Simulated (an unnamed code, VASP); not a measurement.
# One calculation of BaO, two programs

```xyz
2
Lattice="0.0000 2.7170 2.7170 2.7170 0.0000 2.7170 2.7170 2.7170 0.0000" Properties=species:S:1:pos:R:3 pbc="T T T"
Ba    0.0000    0.0000    0.0000
O     2.7170    2.7170    2.7170
```

Alike in both runs: task single point; functional LDA; k mesh 10 × 10 × 10; occupations gaussian, width 0.02 eV; no spin polarisation.

|  | VASP | unnamed code |
| --- | --- | --- |
| version | VASP 6.6.1 | unnamed code |
| potentials or method | VASP PAW LDA potentials, release 64 (Ba_sv, O_h) | scalar-relativistic, plane waves, PAW |
| plane-wave cutoff (eV) | 1340 | 420 |
| valence electrons in the cell | 16 | 16 |

|  | VASP | unnamed code | unnamed code less VASP |
| --- | --- | --- | --- |
| gap on the k mesh at the Fermi level (eV) | 1.60 | 1.68 | +0.085 |
| least direct gap on the mesh (eV) | 1.60 | 1.68 | +0.085 |
| pressure (GPa) | 2.2 | 0.0 | -2.21 |

LDA's correlation is that of Perdew and Zunger in VASP and of Perdew and Wang (1992) in the unnamed code.

Neither program's run includes spin-orbit coupling.

Cost of the runs:

|  | VASP | unnamed code |
| --- | --- | --- |
| wall time | not given | 0.45 s |
| run on | 1 core | 4 threads |
| processor | Intel Xeon Platinum 8259CL (Skylake/Cascade Lake) | AMD EPYC 9R45 (Zen 5) |
| launch command | `mpirun -np 1 vasp_std > vasp.out` | `dft run input.yaml --threads 4 --pin off --max-ram 8192MiB --backend cpu --events-out ev --progress --plain --runs-dir out` |

Each time is that of a single run on a host shared with other jobs, which can slow it. A time includes anything else that the run computed. The unnamed code was a development build. These times show the scale of the cost.
